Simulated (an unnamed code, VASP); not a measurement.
## Br in VASP and in the unnamed code

```
Br
1.0
     3.49683   -2.07363    0.00000
     3.49683    2.07363    0.00000
     0.00000    0.00000    8.57524
Br
4
Direct
  0.84878 0.15122 0.11909
  0.65122 0.34878 0.61909
  0.15122 0.84878 0.88091
  0.34878 0.65122 0.38091
```

Alike in both runs: functional PBE; dispersion D3(BJ); k mesh 8 × 8 × 4; occupations gaussian, width 0.02 eV; no spin polarisation.

The unnamed code relaxed the structure, and its values are those at the end. VASP's run is a single point on that final structure, the one shown.

|  | VASP | unnamed code |
| --- | --- | --- |
| version | VASP 6.6.1 | unnamed code |
| potentials or method | VASP PAW PBE potentials, release 64 (Br) | scalar-relativistic, plane waves, PAW |
| plane-wave cutoff (eV) | 520 | 420 |
| valence electrons in the cell | 28 | 28 |

VASP gave:

| Item | Value |
| --- | --- |
| gap on the k mesh at the Fermi level (eV) | 1.33 |
| least direct gap on the mesh (eV) | 1.37 |
| pressure (GPa) | 0.0 |
| rms of the force components (eV/Å) | 0.004 |

Q: What did the unnamed code give for the same quantities?

A: gap on the k mesh at the Fermi level (eV): 1.32; least direct gap on the mesh (eV): 1.37; pressure (GPa): 0.0; rms of the force components (eV/Å): 0.002.

Time and hardware:

|  | VASP | unnamed code |
| --- | --- | --- |
| wall time | not given | 51 s |
| run on | 1 core | 1 thread |
| processor | virtual AMD Turin | Arm Neoverse V2 |
| launch command | `mpirun -np 1 vasp_std > vasp.out` | `dft run input.yaml --threads 1 --pin off --max-ram 2560MiB --backend cpu --events-out ev --progress --plain --runs-dir out` |

Each time is that of a single run on a shared host, so it is rough. The unnamed code's time covers its whole relaxation, of 8 steps. The unnamed code was a development build.
